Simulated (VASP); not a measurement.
# CuMo3 (Pm-3m) in VASP: a series of runs

The runs below take CuMo3 through single point, relaxation of cell and atoms, with PBE.

Program: VASP 6.6.1. These are calculated values, not measurements. Logs are shortened: lines on timing, memory, paths and dates and some standing lists are left out, and cuts for length are marked.

**1. The cell of the first run**

It takes space group Pm-3m (No. 221, cubic). The conventional cell has a = 3.896 Å, b = 3.896 Å, c = 3.896 Å, α = 90.00°, β = 90.00°, γ = 90.00°. Within 3.6 Å of Cu (site symmetry m-3m) lie 12 Mo at 2.76 Å. Within 3.6 Å of Mo (site symmetry 4/mmm) lie 4 Cu at 2.76 Å and 8 Mo at 2.76 Å.

**2. Single point, PBE**

INCAR reads:

```
  PREC = Accurate
  ENCUT = 600
  EDIFF = 1E-6
  ISMEAR = -1
  SIGMA = 0.05
  LREAL = False
  LASPH = True
  NELM = 120
  ALGO = Normal
  ISIF = 2
  LWAVE = False
  LCHARG = False
  GGA = PE
  NBANDS = 34
  GGA_COMPAT = False
```

KPOINTS reads:

```
regular mesh
0
Gamma
  7 7 7
```

POSCAR reads:

```
CuMo3
1.0
    3.8962100802      0.0000000000      0.0000000000
    0.0000000000      3.8962100802      0.0000000000
    0.0000000000      0.0000000000      3.8962100802
Cu Mo
1 3
Direct
    0.0000000000      0.0000000000      0.0000000000
    0.0000000000      0.5000000000      0.5000000000
    0.5000000000      0.0000000000      0.5000000000
    0.5000000000      0.5000000000      0.0000000000
```

Potentials or basis: VASP PAW PBE potentials, release 64 (Cu, Mo_sv).

Started as:

```bash
$ cat potpaw_PBE.64/Cu/POTCAR potpaw_PBE.64/Mo_sv/POTCAR > POTCAR
$ mpirun -np 1 vasp_std > vasp.out
```

OUTCAR:

```text
PREC = Accurate
   ENCUT = 600
   EDIFF = 1E-6
   ISMEAR = -1
   LREAL = False
   LASPH = True
   NELM = 120
   ISIF = 2
   GGA = PE

 ion  position               nearest neighbor table
   1  0.000  0.000  0.000-   2 2.76   3 2.76   4 2.76   2 2.76   3 2.76   2 2.76   4 2.76   2 2.76
                             3 2.76   4 2.76   3 2.76   4 2.76
   2  0.000  0.500  0.500-   1 2.76   3 2.76   4 2.76   1 2.76   4 2.76   1 2.76   3 2.76   1 2.76
                             3 2.76   4 2.76   4 2.76   3 2.76
   3  0.500  0.000  0.500-   1 2.76   2 2.76   4 2.76   1 2.76   4 2.76   2 2.76   4 2.76   4 2.76
                             1 2.76   2 2.76   1 2.76   2 2.76
   4  0.500  0.500  0.000-   1 2.76   2 2.76   3 2.76   2 2.76   3 2.76   1 2.76   3 2.76   3 2.76
                             1 2.76   2 2.76   2 2.76   1 2.76

  LATTYP: Found a simple cubic cell.
 ALAT       =     3.8962100802

  Lattice vectors:

 A1 = (   3.8962100802,   0.0000000000,   0.0000000000)
 A2 = (   0.0000000000,   3.8962100802,   0.0000000000)
 A3 = (   0.0000000000,   0.0000000000,   3.8962100802)

Analysis of symmetry for initial positions (statically):
=====================================================================
 Subroutine PRICEL returns:
 Original cell was already a primitive cell.

 Routine SETGRP: Setting up the symmetry group for a
 simple cubic supercell.

 Subroutine GETGRP returns: Found 48 space group operations
 (whereof 48 operations were pure point group operations)
 out of a pool of 48 trial point group operations.

The static configuration has the point symmetry O_h .

Analysis of symmetry for dynamics (positions and initial velocities):
=====================================================================
 Subroutine PRICEL returns:
 Original cell was already a primitive cell.

 Routine SETGRP: Setting up the symmetry group for a
 simple cubic supercell.

 Subroutine GETGRP returns: Found 48 space group operations
 (whereof 48 operations were pure point group operations)
 out of a pool of 48 trial point group operations.

The dynamic configuration has the point symmetry O_h .

 Subroutine INISYM returns: Found 48 space group operations
 (whereof 48 operations are pure point group operations),
 and found     1 'primitive' translations

----------------------------------------------------------------------------------------

                                     Primitive cell

  volume of cell :      59.1462

  direct lattice vectors                    reciprocal lattice vectors
     3.896210080  0.000000000  0.000000000     0.256659672  0.000000000  0.000000000
     0.000000000  3.896210080  0.000000000     0.000000000  0.256659672  0.000000000
     0.000000000  0.000000000  3.896210080     0.000000000  0.000000000  0.256659672

  length of vectors
     3.896210080  3.896210080  3.896210080     0.256659672  0.256659672  0.256659672

  position of ions in fractional coordinates (direct lattice)
     0.000000000  0.000000000  0.000000000
     0.000000000  0.500000000  0.500000000
     0.500000000  0.000000000  0.500000000
     0.500000000  0.500000000  0.000000000

  ion indices of the primitive-cell ions
   primitive index   ion index
                 1           1
                 2           2
                 3           3
                 4           4

----------------------------------------------------------------------------------------

 KPOINTS: regular mesh

Automatic generation of k-mesh.
 Grid dimensions read from file:
 generate k-points for:    7    7    7

 Generating k-lattice:

  Cartesian coordinates                     Fractional coordinates (reciprocal lattice)
     0.036665667  0.000000000  0.000000000     0.142857143  0.000000000  0.000000000
     0.000000000  0.036665667  0.000000000     0.000000000  0.142857143  0.000000000
     0.000000000  0.000000000  0.036665667     0.000000000  0.000000000  0.142857143

  Length of vectors
     0.036665667  0.036665667  0.036665667

  Shift w.r.t. Gamma in fractional coordinates (k-lattice)
     0.000000000  0.000000000  0.000000000

 Subroutine IBZKPT returns following result:
 ===========================================

 Found     20 irreducible k-points:

 Following reciprocal coordinates:
            Coordinates               Weight
  0.000000  0.000000  0.000000      1.000000
  0.142857  0.000000  0.000000      6.000000
  0.285714  0.000000  0.000000      6.000000
  0.428571  0.000000  0.000000      6.000000
  0.142857  0.142857  0.000000     12.000000
  0.285714  0.142857  0.000000     24.000000
[... 12 lines left out ...]
  0.428571  0.428571  0.285714     24.000000
  0.428571  0.428571  0.428571      8.000000
   k-points           NKPTS =     20   k-points in BZ     NKDIM =     20   number of bands    NBANDS=     34
   number of dos      NEDOS =    301   number of ions     NIONS =      4
   total plane-waves  NPLWV =  32768
   dimension x,y,z NGX =    32 NGY =   32 NGZ =   32
   dimension x,y,z NGXF=    64 NGYF=   64 NGZF=   64
   ions per type =               1   3
   NGX,Y,Z   is equivalent  to a cutoff of  13.65, 13.65, 13.65 a.u.
   NGXF,Y,Z  is equivalent  to a cutoff of  27.31, 27.31, 27.31 a.u.
 SYSTEM =  unknown system
   PREC   = accura    normal or accurate (medium, high low for compatibility)
   ISTART =      0    job   : 0-new  1-cont  2-samecut
   ICHARG =      2    charge: 1-file 2-atom 10-const
   ISPIN  =      1    spin polarized calculation?
   LNONCOLLINEAR =      F non collinear calculations
   LSORBIT =      F    spin-orbit coupling
   LASPH  =      T    aspherical Exc in radial PAW
   ENCUT  =  600.0 eV  44.10 Ry    6.64 a.u.   7.78  7.78  7.78*2*pi/ulx,y,z
   NELM   =    120;   NELMIN=  2; NELMDL= -5     # of ELM steps
   EDIFF  = 0.1E-05   stopping-criterion for ELM
   LREAL  =      F    real-space projection
   EDIFFG = 0.1E-04   stopping-criterion for IOM
   NSW    =      0    number of steps for IOM
   IBRION =     -1    ionic relax: 0-MD 1-quasi-New 2-CG
   NFREE  =      0    steps in history (QN), initial steepest desc. (CG)
   ISIF   =      2    stress and relaxation
   ISYM   =      2    0-nonsym 1-usesym 2-fastsym
   POTIM  = 0.5000    time-step for ionic-motion
   TEBEG  =    0.0;   TEEND  =   0.0 temperature during run
   PSTRESS=    0.0 pullay stress
   NELECT =      53.0000    total number of electrons
   NUPDOWN=      -1.0000    fix difference up-down
   EMIN   =  10.00;   EMAX   =-10.00  energy-range for DOS
   EFERMI =   0.00;   METHOD = LEGACY
   ISMEAR =    -1;   SIGMA  =   0.05  broadening in eV -4-tet -1-fermi 0-gaus
   EFERMI_NEDOS =   21; number of points for ismear=-14 and -15
   IALGO  =     38    algorithm
   IMIX   =      4    mixing-type and parameters
     AMIX     =   0.40;   BMIX     =  1.00
     AMIX_MAG =   1.60;   BMIX_MAG =  1.00
  volume/ion in A,a.u.               =      14.79        99.78
  Fermi-wavevector in a.u.,A,eV,Ry     =   1.578306  2.982565 33.892772  2.491048
  Thomas-Fermi vector in A             =   2.678856
   LORBIT       =      0    0 simple, 1 ext, 2 COOP (PROOUT), +10 PAW based schemes
   GGA     = PE    functional components
   LHFCALC =     F    Hartree Fock is set to
   AEXX    =    0.0000 exact exchange contribution
   IVDW    =     0    specifies the selected vdW correction
   LEPSILON=     F    determine dielectric tensor
   LRPA    =     F    only Hartree local field effects (RPA)
 non-spin polarized calculation
  energy-cutoff  :      600.00
  volume of cell :       59.15
 maximum number of plane-waves:      1991
 NGX is ok and might be reduce to    32

 number of electron      52.9999988 magnetization

 Free energy of the ion-electron system (eV)
  ---------------------------------------------------
  ext. energy  EPLUGINS =         0.00000000
  ---------------------------------------------------
  free energy    TOTEN  =       -35.73301517 eV

  energy without entropy =      -35.70820450  energy(sigma->0) =      -35.72060984

 E-fermi :  11.2770     XC(G=0): -13.2088

 val. band max:       11.2674341623   @ k =   0.2857   0.1429   0.1429
 cond. band min:      11.2992625209   @ k =   0.4286   0.4286   0.4286
 fundamental gap:      0.0318283586
 Fermi energy:        11.2770347711

 k-point     1 :       0.0000    0.0000    0.0000
  band No.  band energies     occupation
      1     -49.6575      2.00000
      2     -49.3535      2.00000
      3     -49.3535      2.00000
      4     -24.1468      2.00000
      5     -24.1468      2.00000
      6     -24.1468      2.00000
[... 26 lines left out ...]
     33      15.4952      0.00000
     34      16.1896      0.00000

 k-point     2 :       0.1429    0.0000    0.0000
  band No.  band energies     occupation
      1     -49.6443      2.00000
      2     -49.3669      2.00000
      3     -49.3533      2.00000
      4     -24.1171      2.00000
      5     -24.1171      2.00000
      6     -24.1005      2.00000
[... 26 lines left out ...]
     33      15.1335      0.00000
     34      16.1915      0.00000

 k-point     3 :       0.2857    0.0000    0.0000
  band No.  band energies     occupation
      1     -49.6086      2.00000
      2     -49.4031      2.00000
      3     -49.3529      2.00000
      4     -24.0396      2.00000
      5     -24.0396      2.00000
      6     -23.9677      2.00000
[... 26 lines left out ...]
     33      14.4438      0.00000
     34      16.1936      0.00000
[... 556 lines left out ...]
 k-point    19 :       0.4286    0.4286    0.2857
  band No.  band energies     occupation
      1     -49.4761      2.00000
      2     -49.4483      2.00000
      3     -49.4357      2.00000
      4     -24.3660      2.00000
      5     -24.0424      2.00000
      6     -23.9492      2.00000
[... 26 lines left out ...]
     33      14.3356      0.00000
     34      14.9757      0.00000

 k-point    20 :       0.4286    0.4286    0.4286
  band No.  band energies     occupation
      1     -49.4630      2.00000
      2     -49.4478      2.00000
      3     -49.4478      2.00000
      4     -24.4725      2.00000
      5     -24.0439      2.00000
      6     -24.0379      2.00000
[... 26 lines left out ...]
     33      13.9924      0.00000
     34      15.6156      0.00000

------------------------ aborting loop because EDIFF is reached ----------------------------------------

  FORCE on cell =-STRESS in cart. coord.  units (eV):
  Direction    XX          YY          ZZ          XY          YZ          ZX
  --------------------------------------------------------------------------------------
  -------------------------------------------------------------------------------------
  Total        0.2173795      0.2173795      0.2173795      0.0000000      0.0000000      0.0000000
  in kB        5.8884635      5.8884635      5.8884635      0.0000000      0.0000000      0.0000000
  external PRESSURE =       5.8884635 kB  Pullay stress =       0.0000000 kB

 VOLUME and BASIS-vectors are now :
 -----------------------------------------------------------------------------
  energy-cutoff  :      600.00
  volume of cell :       59.15
      direct lattice vectors                 reciprocal lattice vectors
     3.896210080  0.000000000  0.000000000     0.256659672  0.000000000  0.000000000
     0.000000000  3.896210080  0.000000000     0.000000000  0.256659672  0.000000000
     0.000000000  0.000000000  3.896210080     0.000000000  0.000000000  0.256659672

 POSITION                                       TOTAL-FORCE (eV/Angst)
 -----------------------------------------------------------------------------------
      0.00000      0.00000      0.00000         0.000000      0.000000      0.000000
      0.00000      1.94811      1.94811         0.000000      0.000000      0.000000
      1.94811      0.00000      1.94811         0.000000      0.000000      0.000000
      1.94811      1.94811      0.00000         0.000000      0.000000      0.000000
 -----------------------------------------------------------------------------------
    total drift:                                0.000000     -0.000000     -0.000000

  FREE ENERGIE OF THE ION-ELECTRON SYSTEM (eV)
  ---------------------------------------------------
  free  energy   TOTEN  =       -35.7330151740 eV

  energy  without entropy=      -35.7082044974  energy(sigma->0) =      -35.72060984
```

It took 92 s on 1 thread of AMD EPYC 7R13, shared host; peak memory 0.2 GiB.

What came out:

* Free energy: -35.7330 eV
* Pressure: 0.6 GPa
* Band gap on the k mesh: zero (an odd number of electrons rules out a gap without spin polarisation)

Levels at points of the mesh, in eV from the Fermi level:
```tsv
k point	band 22	band 23	band 24	band 25	band 26	band 27	band 28	band 29	band 30	band 31
(0.00, 0.00, 0.00)	-2.40	-1.42	-1.42	1.53	1.53	1.53	2.96	2.96	3.05	3.05
```

(Continued in part 2 of 2.)

The gap in the log of VASP goes by the Fermi energy; the results here count the filled bands.